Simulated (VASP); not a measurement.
Here is a VASP 6.6.1 calculation.

File POSCAR:

```
TePtS
1.0
    3.8619408719      0.0000000000      0.0000000000
   -1.9309704359      3.3445389030      0.0000000000
    0.0000000000      0.0000000000     30.5757022432
Pt S Te
1 1 1
Direct
    0.3333333333      0.6666666667      0.2940919642
    0.6666666667      0.3333333333      0.3376786564
    0.6666666667      0.3333333333      0.2512835047
```

The input INCAR.step1:

```
SYSTEM = TePtS
PREC = Accurate
ENCUT = 520
ISMEAR = 0
SIGMA = 0.01
LREAL = .False.
LASPH = .True.
NELM = 80
LDIPOL = .True.
IDIPOL = 3
DIPOL = 0.5 0.5 0.294
NBANDS = 18
GGA = PE
ALGO = Normal
EDIFF = 1E-4
LWAVE = .True.
LCHARG = .False.
```

INCAR.step2

```
SYSTEM = TePtS
PREC = Accurate
ENCUT = 520
EDIFF = 1E-6
ISMEAR = 0
SIGMA = 0.01
LREAL = .False.
LASPH = .True.
NELM = 80
ALGO = Normal
ISIF = 2
LWAVE = .False.
LCHARG = .False.
LDIPOL = .True.
IDIPOL = 3
DIPOL = 0.5 0.5 0.294
METAGGA = R2SCAN
LMIXTAU = .True.
NBANDS = 18
ISTART = 1
```

File KPOINTS:

```
regular mesh
0
Gamma
  6 6 1
  0 0 0
```

Potentials or basis: VASP PAW PBE potentials, release 64 (Pt, S, Te).

Launch:

```console
$ cat potpaw_PBE.64/Pt/POTCAR potpaw_PBE.64/S/POTCAR potpaw_PBE.64/Te/POTCAR > POTCAR
$ cp INCAR.step1 INCAR
$ mpirun -np 1 vasp_std > vasp.out
$ cp INCAR.step2 INCAR
$ mpirun -np 1 vasp_std > vasp.out
```

Q: Predict the largest force.

A: 0.027 eV/Å.

Q: Predict the band gap on the k mesh.

A: 0.43 eV, indirect (least direct gap 0.71 eV).

Forces in eV/Å, atoms in the order of the input:
```
Pt   0.000  0.000 -0.010
S    0.000  0.000 -0.017
Te   0.000  0.000  0.027
```

Caveat: the PAW data sets were made with another functional, which shifts forces and pressure a little; spin-orbit coupling is left out, which moves the levels of the heavy elements.

Run time: the r2SCAN single point behind this (3 atoms in its input) took 6.3 min of wall time on one MPI rank of AMD EPYC 9R45 (Zen 5). The host was shared with other jobs.
